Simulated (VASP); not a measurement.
# PrGaSe2 (P4/mmm) in VASP: single point with PBE

Aim: the single point of PrGaSe2 with PBE.

All numbers are computed with VASP 6.6.1; they aren't measurements. Logs are shortened: lines on timing, memory, paths and dates and some standing lists are left out, and cuts for length are marked.

## Step 1: The cell of the first run

The structure is tetragonal, space group P4/mmm (No. 123). Conventional cell: a = 4.600 Å, b = 4.600 Å, c = 4.614 Å, α = 90.00°, β = 90.00°, γ = 90.00°. Within 4.3 Å of Pr (site symmetry 4/mmm) lie 4 Ga at 3.25 Å and 8 Se at 3.26 Å. Ga (site symmetry 4/mmm) has 4 Pr at 3.25 Å and 8 Se at 3.26 Å within 4.3 Å. Se (site symmetry mmm) has 4 Se at 3.25 Å and 4 Pr at 3.26 Å and 4 Ga at 3.26 Å within 4.3 Å.

The cell was generated, and may not be a known phase.

## Step 2: Single point, PBE

File INCAR:

```
SYSTEM = PrGaSe2
PREC = Accurate
ENCUT = 690
EDIFF = 1E-6
ISMEAR = 0
SIGMA = 0.1
LREAL = .False.
LASPH = .True.
NELM = 300
ALGO = All
ISIF = 2
LWAVE = .False.
LCHARG = .False.
GGA = PE
NBANDS = 27
GGA_COMPAT = .False.
LMAXMIX = 6
ISEARCH = 1
KPAR = 4
```

File KPOINTS:

```
Automatic mesh
0
Gamma
  4 4 4
  0 0 0
```

File POSCAR:

```
PrGaSe2
1.0
    4.6002919100      0.0000000000      0.0000000000
    0.0000000000      4.6002919100      0.0000000000
    0.0000000000      0.0000000000      4.6139386300
Pr Ga Se
1 1 2
Direct
    0.0000000000      0.0000000000      0.0000000000
    0.5000000000      0.5000000000      0.0000000000
    0.5000000000      0.0000000000      0.5000000000
    0.0000000000      0.5000000000      0.5000000000
```

Potentials or basis: VASP PAW PBE potentials, release 64 (Pr, Ga_d, Se).

Run with:

```sh
> cat potpaw_PBE.64/Pr/POTCAR potpaw_PBE.64/Ga_d/POTCAR potpaw_PBE.64/Se/POTCAR > POTCAR
> mpirun -np 4 vasp_std > vasp.out
```

OUTCAR:

```text
SYSTEM = PrGaSe2
   PREC = Accurate
   ENCUT = 690
   EDIFF = 1E-6
   ISMEAR = 0
   LREAL = .False.
   LASPH = .True.
   NELM = 300
   ISIF = 2
   GGA = PE

 ion  position               nearest neighbor table
   1  0.000  0.000  0.000-
   2  0.500  0.500  0.000-
   3  0.500  0.000  0.500-
   4  0.000  0.500  0.500-

  LATTYP: Found a simple tetragonal cell.
 ALAT       =     4.6002919100
 C/A-ratio  =     1.0029664900

  Lattice vectors:

 A1 = (   4.6002919100,   0.0000000000,   0.0000000000)
 A2 = (   0.0000000000,   4.6002919100,   0.0000000000)
 A3 = (   0.0000000000,   0.0000000000,   4.6139386300)

Analysis of symmetry for initial positions (statically):
=====================================================================
 Subroutine PRICEL returns:
 Original cell was already a primitive cell.

 Routine SETGRP: Setting up the symmetry group for a
 simple tetragonal supercell.

 Subroutine GETGRP returns: Found 16 space group operations
 (whereof 16 operations were pure point group operations)
 out of a pool of 16 trial point group operations.

The static configuration has the point symmetry D_4h.

Analysis of symmetry for dynamics (positions and initial velocities):
=====================================================================
 Subroutine PRICEL returns:
 Original cell was already a primitive cell.

 Routine SETGRP: Setting up the symmetry group for a
 simple tetragonal supercell.

 Subroutine GETGRP returns: Found 16 space group operations
 (whereof 16 operations were pure point group operations)
 out of a pool of 16 trial point group operations.

The dynamic configuration has the point symmetry D_4h.

 Subroutine INISYM returns: Found 16 space group operations
 (whereof 16 operations are pure point group operations),
 and found     1 'primitive' translations

----------------------------------------------------------------------------------------

                                     Primitive cell

  volume of cell :      97.6433

  direct lattice vectors                    reciprocal lattice vectors
     4.600291910  0.000000000  0.000000000     0.217377510  0.000000000  0.000000000
     0.000000000  4.600291910  0.000000000     0.000000000  0.217377510  0.000000000
     0.000000000  0.000000000  4.613938630     0.000000000  0.000000000  0.216734569

  length of vectors
     4.600291910  4.600291910  4.613938630     0.217377510  0.217377510  0.216734569

  position of ions in fractional coordinates (direct lattice)
     0.000000000  0.000000000  0.000000000
     0.500000000  0.500000000  0.000000000
     0.500000000  0.000000000  0.500000000
     0.000000000  0.500000000  0.500000000

  ion indices of the primitive-cell ions
   primitive index   ion index
                 1           1
                 2           2
                 3           3
                 4           4

----------------------------------------------------------------------------------------

 KPOINTS: Automatic mesh

Automatic generation of k-mesh.
 Grid dimensions read from file:
 generate k-points for:    4    4    4

 Generating k-lattice:

  Cartesian coordinates                     Fractional coordinates (reciprocal lattice)
     0.054344377  0.000000000  0.000000000     0.250000000  0.000000000  0.000000000
     0.000000000  0.054344377  0.000000000     0.000000000  0.250000000  0.000000000
     0.000000000  0.000000000  0.054183642     0.000000000  0.000000000  0.250000000

  Length of vectors
     0.054344377  0.054344377  0.054183642

  Shift w.r.t. Gamma in fractional coordinates (k-lattice)
     0.000000000  0.000000000  0.000000000

 Subroutine IBZKPT returns following result:
 ===========================================

 Found     18 irreducible k-points:

 Following reciprocal coordinates:
            Coordinates               Weight
  0.000000  0.000000  0.000000      1.000000
  0.250000  0.000000  0.000000      4.000000
  0.500000  0.000000  0.000000      2.000000
  0.250000  0.250000  0.000000      4.000000
  0.500000  0.250000  0.000000      4.000000
  0.500000  0.500000  0.000000      1.000000
[... 10 lines left out ...]
  0.500000  0.250000  0.500000      4.000000
  0.500000  0.500000  0.500000      1.000000
   k-points           NKPTS =     18   k-points in BZ     NKDIM =     18   number of bands    NBANDS=     27
   number of dos      NEDOS =    301   number of ions     NIONS =      4
   total plane-waves  NPLWV =  64000
   dimension x,y,z NGX =    40 NGY =   40 NGZ =   40
   dimension x,y,z NGXF=    80 NGYF=   80 NGZF=   80
   ions per type =               1   1   2
   NGX,Y,Z   is equivalent  to a cutoff of  14.46, 14.46, 14.41 a.u.
   NGXF,Y,Z  is equivalent  to a cutoff of  28.91, 28.91, 28.82 a.u.
 SYSTEM =  PrGaSe2
   PREC   = accura    normal or accurate (medium, high low for compatibility)
   ISTART =      0    job   : 0-new  1-cont  2-samecut
   ICHARG =      2    charge: 1-file 2-atom 10-const
   ISPIN  =      1    spin polarized calculation?
   LNONCOLLINEAR =      F non collinear calculations
   LSORBIT =      F    spin-orbit coupling
   LASPH  =      T    aspherical Exc in radial PAW
   ENCUT  =  690.0 eV  50.71 Ry    7.12 a.u.   9.85  9.85  9.88*2*pi/ulx,y,z
   NELM   =    300;   NELMIN=  2; NELMDL= -5     # of ELM steps
   EDIFF  = 0.1E-05   stopping-criterion for ELM
   LREAL  =      F    real-space projection
   EDIFFG = 0.1E-04   stopping-criterion for IOM
   NSW    =      0    number of steps for IOM
   IBRION =     -1    ionic relax: 0-MD 1-quasi-New 2-CG
   NFREE  =      0    steps in history (QN), initial steepest desc. (CG)
   ISIF   =      2    stress and relaxation
   ISYM   =      2    0-nonsym 1-usesym 2-fastsym
   POTIM  = 0.5000    time-step for ionic-motion
   TEBEG  =    0.0;   TEEND  =   0.0 temperature during run
   PSTRESS=    0.0 pullay stress
   NELECT =      38.0000    total number of electrons
   NUPDOWN=      -1.0000    fix difference up-down
   EMIN   =  10.00;   EMAX   =-10.00  energy-range for DOS
   EFERMI =   0.00;   METHOD = LEGACY
   ISMEAR =     0;   SIGMA  =   0.10  broadening in eV -4-tet -1-fermi 0-gaus
   EFERMI_NEDOS =   21; number of points for ismear=-14 and -15
   IALGO  =     58    algorithm
   IMIX   =      4    mixing-type and parameters
     AMIX     =   0.40;   BMIX     =  1.00
     AMIX_MAG =   1.60;   BMIX_MAG =  1.00
  volume/ion in A,a.u.               =      24.41       164.73
  Fermi-wavevector in a.u.,A,eV,Ry     =   1.195240  2.258676 19.437269  1.428599
  Thomas-Fermi vector in A             =   2.331210
   LORBIT       =      0    0 simple, 1 ext, 2 COOP (PROOUT), +10 PAW based schemes
   GGA     = PE    functional components
   LHFCALC =     F    Hartree Fock is set to
   AEXX    =    0.0000 exact exchange contribution
   IVDW    =     0    specifies the selected vdW correction
   LEPSILON=     F    determine dielectric tensor
   LRPA    =     F    only Hartree local field effects (RPA)
 non-spin polarized calculation
 Gauss-broadening in eV      SIGMA  =   0.10
  energy-cutoff  :      690.00
  volume of cell :       97.64
 maximum number of plane-waves:      4040
 NGX is ok and might be reduce to    40

 number of electron      38.0000001 magnetization

 Free energy of the ion-electron system (eV)
  ---------------------------------------------------
  ext. energy  EPLUGINS =         0.00000000
  ---------------------------------------------------
  free energy    TOTEN  =       -18.10064465 eV

  energy without entropy =      -17.99459880  energy(sigma->0) =      -18.04762173

 E-fermi :   5.3990     XC(G=0): -10.2062

 val. band max:        5.3934915711   @ k =   0.5000   0.5000   0.5000
 cond. band min:       5.4039088907   @ k =   0.5000   0.2500   0.0000
 fundamental gap:      0.0104173195
 Fermi energy:         5.3990402469

 k-point     1 :       0.0000    0.0000    0.0000
  band No.  band energies     occupation
      1     -30.7053      2.00000
      2     -12.7834      2.00000
      3     -12.7834      2.00000
      4     -12.7243      2.00000
      5      -9.4401      2.00000
      6      -9.4241      2.00000
[... 19 lines left out ...]
     26       6.3262      0.00000
     27       6.9480      0.00000

 k-point     2 :       0.2500    0.0000    0.0000
  band No.  band energies     occupation
      1     -30.7036      2.00000
      2     -12.8712      2.00000
      3     -12.7841      2.00000
      4     -12.7162      2.00000
      5      -9.4354      2.00000
      6      -9.4176      2.00000
[... 19 lines left out ...]
     26       6.1399      0.00000
     27       7.2342      0.00000

 k-point     3 :       0.5000    0.0000    0.0000
  band No.  band energies     occupation
      1     -30.7019      2.00000
      2     -12.9546      2.00000
      3     -12.7848      2.00000
      4     -12.7080      2.00000
      5      -9.4312      2.00000
      6      -9.4184      2.00000
[... 19 lines left out ...]
     26       5.7701      0.00000
     27       6.7750      0.00000

 k-point     4 :       0.2500    0.2500    0.0000
  band No.  band energies     occupation
      1     -30.7019      2.00000
      2     -12.8723      2.00000
      3     -12.8539      2.00000
      4     -12.7077      2.00000
      5      -9.4350      2.00000
      6      -9.4190      2.00000
[... 19 lines left out ...]
     26       5.9846      0.00000
     27       6.8427      0.00000

 k-point     5 :       0.5000    0.2500    0.0000
  band No.  band energies     occupation
      1     -30.7002      2.00000
      2     -12.9388      2.00000
      3     -12.8551      2.00000
      4     -12.6992      2.00000
      5      -9.4322      2.00000
      6      -9.4197      2.00000
[... 19 lines left out ...]
     26       5.7367      0.00000
     27       6.8047      0.00000

 k-point     6 :       0.5000    0.5000    0.0000
  band No.  band energies     occupation
      1     -30.6986      2.00000
      2     -12.9230      2.00000
      3     -12.9230      2.00000
      4     -12.6904      2.00000
      5      -9.4340      2.00000
      6      -9.4221      2.00000
[... 264 lines left out ...]
      1     -30.6986      2.00000
      2     -12.8918      2.00000
      3     -12.8647      2.00000
      4     -12.7692      2.00000
      5      -9.4365      2.00000
      6      -9.4202      2.00000
[... 19 lines left out ...]
     26       5.8941      0.00000
     27       7.2822      0.00000

 k-point    16 :       0.2500    0.2500    0.5000
  band No.  band energies     occupation
      1     -30.6986      2.00000
      2     -12.8669      2.00000
      3     -12.8308      2.00000
      4     -12.8165      2.00000
      5      -9.4318      2.00000
      6      -9.4299      2.00000
[... 19 lines left out ...]
     26       6.5835      0.00000
     27       8.2572      0.00000

 k-point    17 :       0.5000    0.2500    0.5000
  band No.  band energies     occupation
      1     -30.6970      2.00000
      2     -12.8784      2.00000
      3     -12.8338      2.00000
      4     -12.8173      2.00000
      5      -9.4407      2.00000
      6      -9.4331      2.00000
[... 19 lines left out ...]
     26       7.3190      0.00000
     27       7.7735      0.00000

 k-point    18 :       0.5000    0.5000    0.5000
  band No.  band energies     occupation
      1     -30.6954      2.00000
      2     -12.8648      2.00000
      3     -12.8648      2.00000
      4     -12.8023      2.00000
      5      -9.4453      2.00000
      6      -9.4453      2.00000
[... 19 lines left out ...]
     26       8.1377      0.00000
     27       8.2393      0.00000

------------------------ aborting loop because EDIFF is reached ----------------------------------------

  FORCE on cell =-STRESS in cart. coord.  units (eV):
  Direction    XX          YY          ZZ          XY          YZ          ZX
  --------------------------------------------------------------------------------------
  -------------------------------------------------------------------------------------
  Total       -0.3223568     -0.3223568     -8.8787932      0.0000000      0.0000000      0.0000000
  in kB       -5.2893814     -5.2893814   -145.6873780      0.0000000      0.0000000      0.0000000
  external PRESSURE =     -52.0887136 kB  Pullay stress =       0.0000000 kB

 VOLUME and BASIS-vectors are now :
 -----------------------------------------------------------------------------
  energy-cutoff  :      690.00
  volume of cell :       97.64
      direct lattice vectors                 reciprocal lattice vectors
     4.600291910  0.000000000  0.000000000     0.217377510  0.000000000  0.000000000
     0.000000000  4.600291910  0.000000000     0.000000000  0.217377510  0.000000000
     0.000000000  0.000000000  4.613938630     0.000000000  0.000000000  0.216734569

 POSITION                                       TOTAL-FORCE (eV/Angst)
 -----------------------------------------------------------------------------------
      0.00000      0.00000      0.00000         0.000000      0.000000      0.000000
      2.30015      2.30015      0.00000         0.000000      0.000000      0.000000
      2.30015      0.00000      2.30697         0.000000      0.000000      0.000000
      0.00000      2.30015      2.30697         0.000000      0.000000      0.000000
 -----------------------------------------------------------------------------------
    total drift:                               -0.000000     -0.000000     -0.000000

  FREE ENERGIE OF THE ION-ELECTRON SYSTEM (eV)
  ---------------------------------------------------
  free  energy   TOTEN  =       -18.1006446532 eV

  energy  without entropy=      -17.9945995235  energy(sigma->0) =      -18.04762209
```

It took 4.8 min on 4 MPI ranks of AMD EPYC 7R43 (Zen 3), shared host; peak memory 0.33 GiB.

What came out:

```
Free energy            : -18.1006 eV
Pressure               : -5.2 GPa
Band gap on the k mesh : zero (bands 19 and 20 overlap by 0.26 eV)
```

Caveat: the stress differs along the axes, from -15 to -1 GPa; spin-orbit coupling is left out, which moves the levels of the heavy elements; the run has no spin polarisation; semilocal functionals describe open f shells poorly, which spoils levels, moments and volumes.
